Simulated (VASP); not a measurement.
# InGaPdSe2 (P3m1) in VASP: a series of runs

Runs on InGaPdSe2. Level: PBE. Tasks: single point, relaxation of cell and atoms.

Everything below comes from runs of VASP 6.6.1. Logs are shortened: lines on timing, memory, paths and dates and some standing lists are left out, and cuts for length are marked.

## 1. The cell of the first run

Symmetry: P3m1, No. 156, trigonal system. The conventional cell has a = 4.229 Å, b = 4.229 Å, c = 7.346 Å, α = 90.00°, β = 90.00°, γ = 120.00°. In (site symmetry 3m) has 6 Se at 2.92 to 2.93 Å and 3 Ga at 3.94 Å and 3 Pd at 4.06 Å and 6 In at 4.23 Å within 4.3 Å. Ga (site symmetry 3m) has 3 Pd at 2.64 Å and 4 Se at 2.66 to 2.85 Å within 3.5 Å. Pd (site symmetry 3m) has 4 Se at 2.47 to 2.95 Å and 3 Ga at 2.64 Å within 3.3 Å. Se (site symmetry 3m) has 1 Ga at 2.66 Å and 3 In at 2.92 Å and 3 Pd at 2.95 Å within 3.5 Å. Se (site symmetry 3m) has 1 Pd at 2.47 Å and 3 Ga at 2.85 Å and 3 In at 2.93 Å within 3.3 Å.

The cell was generated, and may not be a known phase.

## 2. Single point, PBE

The input, INCAR:

```
SYSTEM = InGaPdSe2
PREC = Accurate
ENCUT = 500
EDIFF = 1E-6
ISMEAR = 0
SIGMA = 0.15
LREAL = .False.
LASPH = .True.
NELM = 120
ALGO = Normal
ISIF = 2
LWAVE = .False.
LCHARG = .True.
GGA = PE
LELF = .True.
LVHAR = .True.
NBANDS = 32
GGA_COMPAT = .False.
```

The input, KPOINTS:

```
regular mesh
0
Gamma
  3 3 2
  0 0 0
```

The input, POSCAR:

```
InGaPdSe2
1.0
    4.2286080441      0.0000000028      0.0000000000
   -2.1143040245      3.6620819874      0.0000000000
    0.0000000000      0.0000000000      7.3464207655
In Ga Pd Se
1 1 1 2
Direct
    0.0000000000      0.0000000000      0.0034161342
    0.6666666667      0.3333333333      0.4246133374
    0.3333333333      0.6666666667      0.5611645000
    0.6666666667      0.3333333333      0.7860661750
    0.3333333333      0.6666666667      0.2247409034
```

Potentials or basis: VASP PAW PBE potentials, release 64 (In_d, Ga_d, Pd, Se).

Started as:

```bash
> cat potpaw_PBE.64/In_d/POTCAR potpaw_PBE.64/Ga_d/POTCAR potpaw_PBE.64/Pd/POTCAR potpaw_PBE.64/Se/POTCAR > POTCAR
> mpirun -np 1 vasp_std > vasp.out
```

OUTCAR:

```text
SYSTEM = InGaPdSe2
   PREC = Accurate
   ENCUT = 500
   EDIFF = 1E-6
   ISMEAR = 0
   LREAL = .False.
   LASPH = .True.
   NELM = 120
   ISIF = 2
   GGA = PE

 ion  position               nearest neighbor table
   1  0.000  0.000  0.003-   4 2.92   4 2.92   4 2.92   5 2.93   5 2.93   5 2.93
   2  0.667  0.333  0.425-   3 2.64   3 2.64   3 2.64   4 2.66   5 2.85   5 2.85   5 2.85
   3  0.333  0.667  0.561-   5 2.47   2 2.64   2 2.64   2 2.64   4 2.95   4 2.95   4 2.95
   4  0.667  0.333  0.786-   2 2.66   1 2.92   1 2.92   1 2.92   3 2.95   3 2.95   3 2.95
   5  0.333  0.667  0.225-   3 2.47   2 2.85   2 2.85   2 2.85   1 2.93   1 2.93   1 2.93

  LATTYP: Found a hexagonal cell.
 ALAT       =     4.2286080441
 C/A-ratio  =     1.7373141915

  Lattice vectors:

 A1 = (   4.2286080441,   0.0000000028,   0.0000000000)
 A2 = (  -2.1143040245,   3.6620819874,   0.0000000000)
 A3 = (   0.0000000000,   0.0000000000,   7.3464207655)

Analysis of symmetry for initial positions (statically):
=====================================================================
 Subroutine PRICEL returns:
 Original cell was already a primitive cell.

 Routine SETGRP: Setting up the symmetry group for a
 hexagonal supercell.

 Subroutine GETGRP returns: Found  6 space group operations
 (whereof  6 operations were pure point group operations)
 out of a pool of 24 trial point group operations.

The static configuration has the point symmetry C_3v.

Analysis of symmetry for dynamics (positions and initial velocities):
=====================================================================
 Subroutine PRICEL returns:
 Original cell was already a primitive cell.

 Routine SETGRP: Setting up the symmetry group for a
 hexagonal supercell.

 Subroutine GETGRP returns: Found  6 space group operations
 (whereof  6 operations were pure point group operations)
 out of a pool of 24 trial point group operations.

The dynamic configuration has the point symmetry C_3v.

 Subroutine INISYM returns: Found  6 space group operations
 (whereof  6 operations are pure point group operations),
 and found     1 'primitive' translations

----------------------------------------------------------------------------------------

                                     Primitive cell

  volume of cell :     113.7631

  direct lattice vectors                    reciprocal lattice vectors
     4.228608044  0.000000003  0.000000000     0.236484439  0.136534355  0.000000000
    -2.114304024  3.662081987  0.000000000    -0.000000000  0.273068709  0.000000000
     0.000000000  0.000000000  7.346420765     0.000000000  0.000000000  0.136120709

  length of vectors
     4.228608044  4.228608044  7.346420765     0.273068709  0.273068709  0.136120709

  position of ions in fractional coordinates (direct lattice)
     0.000000000  0.000000000  0.003416134
     0.666666667  0.333333333  0.424613337
     0.333333333  0.666666667  0.561164500
     0.666666667  0.333333333  0.786066175
     0.333333333  0.666666667  0.224740903

  ion indices of the primitive-cell ions
   primitive index   ion index
                 1           1
                 2           2
                 3           3
                 4           4
                 5           5

----------------------------------------------------------------------------------------

 KPOINTS: regular mesh

Automatic generation of k-mesh.
 Grid dimensions read from file:
 generate k-points for:    3    3    2

 Generating k-lattice:

  Cartesian coordinates                     Fractional coordinates (reciprocal lattice)
     0.078828146  0.045511452  0.000000000     0.333333333  0.000000000  0.000000000
    -0.000000000  0.091022903  0.000000000    -0.000000000  0.333333333  0.000000000
     0.000000000  0.000000000  0.068060354     0.000000000  0.000000000  0.500000000

  Length of vectors
     0.091022903  0.091022903  0.068060354

  Shift w.r.t. Gamma in fractional coordinates (k-lattice)
     0.000000000  0.000000000  0.000000000

 Subroutine IBZKPT returns following result:
 ===========================================

 Found      6 irreducible k-points:

 Following reciprocal coordinates:
            Coordinates               Weight
  0.000000  0.000000  0.000000      1.000000
  0.333333  0.000000  0.000000      6.000000
  0.333333  0.333333  0.000000      2.000000
  0.000000  0.000000  0.500000      1.000000
  0.333333  0.000000  0.500000      6.000000
  0.333333  0.333333  0.500000      2.000000
   k-points           NKPTS =      6   k-points in BZ     NKDIM =      6   number of bands    NBANDS=     32
   number of dos      NEDOS =    301   number of ions     NIONS =      5
   total plane-waves  NPLWV =  55296
   dimension x,y,z NGX =    32 NGY =   32 NGZ =   54
   dimension x,y,z NGXF=    64 NGYF=   64 NGZF=  108
   ions per type =               1   1   1   2
   NGX,Y,Z   is equivalent  to a cutoff of  12.58, 12.58, 12.22 a.u.
   NGXF,Y,Z  is equivalent  to a cutoff of  25.16, 25.16, 24.44 a.u.
 SYSTEM =  InGaPdSe2
   PREC   = accura    normal or accurate (medium, high low for compatibility)
   ISTART =      0    job   : 0-new  1-cont  2-samecut
   ICHARG =      2    charge: 1-file 2-atom 10-const
   ISPIN  =      1    spin polarized calculation?
   LNONCOLLINEAR =      F non collinear calculations
   LSORBIT =      F    spin-orbit coupling
   LASPH  =      T    aspherical Exc in radial PAW
   ENCUT  =  500.0 eV  36.75 Ry    6.06 a.u.   7.71  7.71 13.39*2*pi/ulx,y,z
   NELM   =    120;   NELMIN=  2; NELMDL= -5     # of ELM steps
   EDIFF  = 0.1E-05   stopping-criterion for ELM
   LREAL  =      F    real-space projection
   EDIFFG = 0.1E-04   stopping-criterion for IOM
   NSW    =      0    number of steps for IOM
   IBRION =     -1    ionic relax: 0-MD 1-quasi-New 2-CG
   NFREE  =      0    steps in history (QN), initial steepest desc. (CG)
   ISIF   =      2    stress and relaxation
   ISYM   =      2    0-nonsym 1-usesym 2-fastsym
   POTIM  = 0.5000    time-step for ionic-motion
   TEBEG  =    0.0;   TEEND  =   0.0 temperature during run
   PSTRESS=    0.0 pullay stress
   NELECT =      48.0000    total number of electrons
   NUPDOWN=      -1.0000    fix difference up-down
   EMIN   =  10.00;   EMAX   =-10.00  energy-range for DOS
   EFERMI =   0.00;   METHOD = LEGACY
   ISMEAR =     0;   SIGMA  =   0.15  broadening in eV -4-tet -1-fermi 0-gaus
   EFERMI_NEDOS =   21; number of points for ismear=-14 and -15
   IALGO  =     38    algorithm
   IMIX   =      4    mixing-type and parameters
     AMIX     =   0.40;   BMIX     =  1.00
     AMIX_MAG =   1.60;   BMIX_MAG =  1.00
  volume/ion in A,a.u.               =      22.75       153.54
  Fermi-wavevector in a.u.,A,eV,Ry     =   1.227877  2.320351 20.513253  1.507682
  Thomas-Fermi vector in A             =   2.362824
   LORBIT       =      0    0 simple, 1 ext, 2 COOP (PROOUT), +10 PAW based schemes
   GGA     = PE    functional components
   LHFCALC =     F    Hartree Fock is set to
   AEXX    =    0.0000 exact exchange contribution
   IVDW    =     0    specifies the selected vdW correction
   LEPSILON=     F    determine dielectric tensor
   LRPA    =     F    only Hartree local field effects (RPA)
 non-spin polarized calculation
 Gauss-broadening in eV      SIGMA  =   0.15
  energy-cutoff  :      500.00
  volume of cell :      113.76
 maximum number of plane-waves:      2906
 NGX is ok and might be reduce to    32
   NGX = 15   NGY = 15   NGZ = 27

 number of electron      48.0000003 magnetization

 Free energy of the ion-electron system (eV)
  ---------------------------------------------------
  ext. energy  EPLUGINS =         0.00000000
  ---------------------------------------------------
  free energy    TOTEN  =       -19.16140117 eV

  energy without entropy =      -19.16137153  energy(sigma->0) =      -19.16138635

 E-fermi :   5.3629     XC(G=0): -10.1106

 val. band max:        4.9808474806   @ k =   0.3333   0.3333   0.5000
 cond. band min:       5.7742026251   @ k =   0.3333   0.0000   0.0000
 fundamental gap:      0.7933551446
 Fermi energy:         5.3628856411

 k-point     1 :       0.0000    0.0000    0.0000
  band No.  band energies     occupation
      1      -9.4804      2.00000
      2      -9.4263      2.00000
      3      -9.4263      2.00000
      4      -9.4173      2.00000
      5      -9.4173      2.00000
      6      -9.0960      2.00000
[... 24 lines left out ...]
     31      10.0803      0.00000
     32      10.8319      0.00000

 k-point     2 :       0.3333    0.0000    0.0000
  band No.  band energies     occupation
      1      -9.5235      2.00000
      2      -9.4702      2.00000
      3      -9.4273      2.00000
      4      -9.4264      2.00000
      5      -9.4057      2.00000
      6      -9.2621      2.00000
[... 24 lines left out ...]
     31      11.1288      0.00000
     32      11.3332      0.00000

 k-point     3 :       0.3333    0.3333    0.0000
  band No.  band energies     occupation
      1      -9.5450      2.00000
      2      -9.4788      2.00000
      3      -9.4300      2.00000
      4      -9.4212      2.00000
      5      -9.4088      2.00000
      6      -9.2130      2.00000
[... 24 lines left out ...]
     31      11.0315      0.00000
     32      11.8661      0.00000

 k-point     4 :       0.0000    0.0000    0.5000
  band No.  band energies     occupation
      1      -9.4827      2.00000
      2      -9.4263      2.00000
      3      -9.4263      2.00000
      4      -9.4174      2.00000
      5      -9.4174      2.00000
      6      -9.0959      2.00000
[... 24 lines left out ...]
     31      10.9041      0.00000
     32      12.1545      0.00000

 k-point     5 :       0.3333    0.0000    0.5000
  band No.  band energies     occupation
      1      -9.5176      2.00000
      2      -9.4779      2.00000
      3      -9.4270      2.00000
      4      -9.4269      2.00000
      5      -9.4057      2.00000
      6      -9.2697      2.00000
[... 24 lines left out ...]
     31      10.5098      0.00000
     32      11.7781      0.00000

 k-point     6 :       0.3333    0.3333    0.5000
  band No.  band energies     occupation
      1      -9.5431      2.00000
      2      -9.4796      2.00000
      3      -9.4303      2.00000
      4      -9.4212      2.00000
      5      -9.4088      2.00000
      6      -9.2174      2.00000
[... 24 lines left out ...]
     31      11.5485      0.00000
     32      11.9070      0.00000

------------------------ aborting loop because EDIFF is reached ----------------------------------------

  FORCE on cell =-STRESS in cart. coord.  units (eV):
  Direction    XX          YY          ZZ          XY          YZ          ZX
  --------------------------------------------------------------------------------------
  -------------------------------------------------------------------------------------
  Total        0.0721290      0.0721290     -0.0921521     -0.0000000      0.0000000      0.0000000
  in kB        1.0158262      1.0158262     -1.2978200     -0.0000000      0.0000000      0.0000000
  external PRESSURE =       0.2446108 kB  Pullay stress =       0.0000000 kB

 VOLUME and BASIS-vectors are now :
 -----------------------------------------------------------------------------
  energy-cutoff  :      500.00
  volume of cell :      113.76
      direct lattice vectors                 reciprocal lattice vectors
     4.228608044  0.000000003  0.000000000     0.236484439  0.136534355  0.000000000
    -2.114304024  3.662081987  0.000000000    -0.000000000  0.273068709  0.000000000
     0.000000000  0.000000000  7.346420765     0.000000000  0.000000000  0.136120709

 POSITION                                       TOTAL-FORCE (eV/Angst)
 -----------------------------------------------------------------------------------
      0.00000      0.00000      0.02510        -0.000000      0.000000      0.036774
      2.11430      1.22069      3.11939         0.000000     -0.000000      0.049392
     -0.00000      2.44139      4.12255        -0.000000      0.000000      0.005371
      2.11430      1.22069      5.77477        -0.000000      0.000000     -0.043733
     -0.00000      2.44139      1.65104         0.000000      0.000000     -0.047804
 -----------------------------------------------------------------------------------
    total drift:                               -0.000003      0.000002      0.001989

  FREE ENERGIE OF THE ION-ELECTRON SYSTEM (eV)
  ---------------------------------------------------
  free  energy   TOTEN  =       -19.1614011724 eV

  energy  without entropy=      -19.1613715330  energy(sigma->0) =      -19.16138635
```

It took 62 s on 1 thread of Intel Xeon 8481C, shared host; peak memory 0.24 GiB.

Results:

```
Free energy            : -19.1614 eV
Pressure               : 0.0 GPa
Largest force          : 0.049 eV/Å
Band gap on the k mesh : 0.79 eV (least direct gap 1.01 eV)
```

Forces on the atoms (eV/Å):
```
In   0.000  0.000  0.037
Ga   0.000  0.000  0.049
Pd   0.000  0.000  0.005
Se   0.000  0.000 -0.044
Se   0.000  0.000 -0.048
```

Stress tensor (GPa, compression positive):
```
 0.10  0.00  0.00
 0.00  0.10  0.00
 0.00  0.00 -0.13
```

Levels at points of the mesh, in eV from the valence-band top:
| k point | band 22 | band 23 | band 24 | band 25 | band 26 | band 27 |
| --- | --- | --- | --- | --- | --- | --- |
| (0.00, 0.00, 0.00) | -0.55 | -0.32 | -0.32 | 1.27 | 2.86 | 3.92 |
| (0.00, 0.00, 0.50) | -0.50 | -0.25 | -0.25 | 1.29 | 2.84 | 3.32 |

Caveat: the k points lie up to 0.57 Å⁻¹ apart; spin-orbit coupling is left out, which moves the levels of the heavy elements.

## 3. Relaxation of cell and atoms, PBE

This run uses another cell than the first one, of 23.65 Å³/atom.

The input, INCAR:

```
PREC     = Accurate       # precision mode
ENCUT    = 500            # plane-wave cutoff, eV
EDIFF    = 1E-7           # SCF threshold, eV
ISMEAR   = 0              # smearing method
SIGMA    = 0.15           # smearing width, eV
LREAL    = F              # projectors in reciprocal space
LASPH    = T              # aspherical terms in the spheres
NELM     = 120            # most SCF steps
ALGO     = Normal         # electronic algorithm
ISIF     = 3              # what is computed and relaxed
LWAVE    = F              # write WAVECAR
LCHARG   = F              # write CHGCAR
GGA      = PE             # functional
IBRION   = 2              # ionic algorithm
NSW      = 36             # ionic steps
EDIFFG   = -0.08          # ionic threshold
GGA_COMPAT= F            
NELMIN   = 4
```

The input, KPOINTS:

```
regular mesh
0
Gamma
  3 3 2
```

The input, POSCAR:

```
InGaPdSe2
1.0
    4.3966650300      0.0000000000      0.0000000000
   -2.1983325100      3.8076236100      0.0000000000
    0.0000000000      0.0000000000      7.0620755700
In Ga Pd Se
1 1 1 2
Direct
    0.3333333300      0.6666666700      0.9862710200
    0.0000000000      0.0000000000      0.3754450100
    0.6666666700      0.3333333300      0.6379609700
    0.6666666700      0.3333333300      0.2498910000
    0.0000000000      0.0000000000      0.7504320100
```

Potentials or basis: VASP PAW PBE potentials, release 64 (In_d, Ga_d, Pd, Se).

Started as:

```bash
> cat potpaw_PBE.64/In_d/POTCAR potpaw_PBE.64/Ga_d/POTCAR potpaw_PBE.64/Pd/POTCAR potpaw_PBE.64/Se/POTCAR > POTCAR
> mpirun -np 1 vasp_std > vasp.out
```

It took 9.4 min on 1 thread of Intel Xeon (Emerald Rapids), shared host; peak memory 0.26 GiB.

It converged, with:

| Property | Result |
| --- | --- |
| Free energy | -19.2213 eV |
| Relaxed volume | 25.37 Å³/atom |
| Relaxed cell | a = 4.240 Å, b = 4.240 Å, c = 8.148 Å, α = 90.00°, β = 90.00°, γ = 120.00° |
| Space group after relaxing (to 0.1 Å) | P3m1 (No. 156) |
| Energy gained by relaxing | 109.9 meV/atom |
| Ionic steps | 32 |
| Pressure after relaxing | 0.2 GPa |
| Largest force after relaxing | 0.041 eV/Å |
| Band gap on the k mesh | zero (bands 24 and 25 overlap by 0.50 eV) |

Forces on the atoms (eV/Å):
```
In   0.000  0.000 -0.002
Ga   0.000  0.000  0.024
Pd   0.000  0.000 -0.041
Se   0.000  0.000  0.016
Se   0.000  0.000  0.004
```

Stress tensor (GPa, compression positive):
```
 0.28  0.00  0.00
 0.00  0.28  0.00
 0.00  0.00 -0.06
```

The path:
| step | energy change (eV) | largest force (eV/Å) | pressure (GPa) | volume (Å³) |
| --- | --- | --- | --- | --- |
| 1 | 0.0000 | 0.4294 | -1.35 | 118.23 |
| 2 | -0.0269 | 0.2938 | 0.27 | 114.85 |
| 3 | -0.0274 | 0.2668 | 0.57 | 114.28 |
| 4 | -0.0407 | 0.1767 | 0.48 | 114.59 |
| 5 | -0.0601 | 0.1574 | 0.35 | 115.48 |
| 6 | -0.0669 | 0.1978 | -0.31 | 116.99 |
| 7 | -0.0673 | 0.2356 | -0.48 | 117.44 |
| 8 | -0.0724 | 0.2487 | -0.33 | 117.39 |
| 9 | -0.0799 | 0.2416 | 0.09 | 117.27 |
| 10 | -0.0710 | 0.3327 | 1.15 | 116.95 |
| 11 | -0.0811 | 0.2335 | 0.30 | 117.21 |
| 12 | -0.0871 | 0.2380 | 0.34 | 117.57 |
| 13 | -0.1083 | 0.3881 | 0.51 | 118.66 |
| 14 | -0.1605 | 0.5250 | 0.85 | 120.81 |
| 15 | -0.1281 | 1.4777 | 1.45 | 125.00 |
| 16 | -0.1789 | 0.5811 | 1.12 | 122.26 |
| 17 | -0.1829 | 0.6129 | 1.04 | 122.68 |
| 18 | -0.1924 | 0.7146 | 0.80 | 123.94 |
| 19 | -0.1985 | 0.9472 | 0.33 | 126.47 |
| 20 | -0.2124 | 0.8653 | 0.11 | 127.10 |
| 21 | -0.2466 | 0.6405 | -0.52 | 129.03 |
| 22 | -0.2792 | 0.5558 | -1.70 | 132.92 |
| 23 | -0.3237 | 0.5941 | -1.43 | 131.95 |
| 24 | -0.4185 | 0.6422 | -0.58 | 129.09 |
| 25 | -0.3663 | 1.0104 | 1.77 | 123.47 |
| 26 | -0.4411 | 0.6097 | 0.08 | 127.22 |
| 27 | -0.4926 | 0.4545 | 0.09 | 126.68 |
| 28 | -0.5138 | 0.6124 | 0.27 | 125.97 |
| 29 | -0.5373 | 0.3142 | 0.09 | 126.58 |
| 30 | -0.5438 | 0.1482 | -0.01 | 127.12 |
| 31 | -0.5468 | 0.1161 | 0.04 | 127.03 |
| 32 | -0.5496 | 0.0413 | 0.17 | 126.83 |

Final structure:
```cif
data_structure
_symmetry_space_group_name_H-M 'P 1'
_symmetry_Int_Tables_number 1
_cell_length_a 4.2396
_cell_length_b 4.2396
_cell_length_c 8.1475
_cell_angle_alpha 90.000
_cell_angle_beta 90.000
_cell_angle_gamma 120.000
_cell_volume 126.83
loop_
_atom_site_label
_atom_site_type_symbol
_atom_site_fract_x
_atom_site_fract_y
_atom_site_fract_z
_atom_site_occupancy
In1 In 0.33333 0.66667 0.94689 1
Ga1 Ga 0.00000 0.00000 0.36869 1
Pd1 Pd 0.66667 0.33333 0.74349 1
Se1 Se 0.66667 0.33333 0.26012 1
Se2 Se 0.00000 0.00000 0.68080 1
```

Levels at points of the mesh, in eV from the Fermi level:
| k point | band 22 | band 23 | band 24 | band 25 | band 26 | band 27 |
| --- | --- | --- | --- | --- | --- | --- |
| (0.00, 0.00, 0.00) | -1.91 | -0.34 | 0.55 | 0.55 | 2.11 | 2.92 |
| (0.00, 0.00, 0.50) | -1.39 | -0.64 | 0.49 | 0.49 | 1.33 | 3.00 |

Caveat: the k points lie up to 0.57 Å⁻¹ apart in the final cell, too coarse for converged energies and pressures of a metal; a cell axis changed by over 15 % at a fixed basis, so the end point is rough; spin-orbit coupling is left out, which moves the levels of the heavy elements; the relaxation stopped at a loose force limit of 0.08 eV/Å, so its end isn't a converged minimum.

(Part 1 of 2 ends here.)

The gap in the log of VASP goes by the Fermi energy; the results here count the filled bands.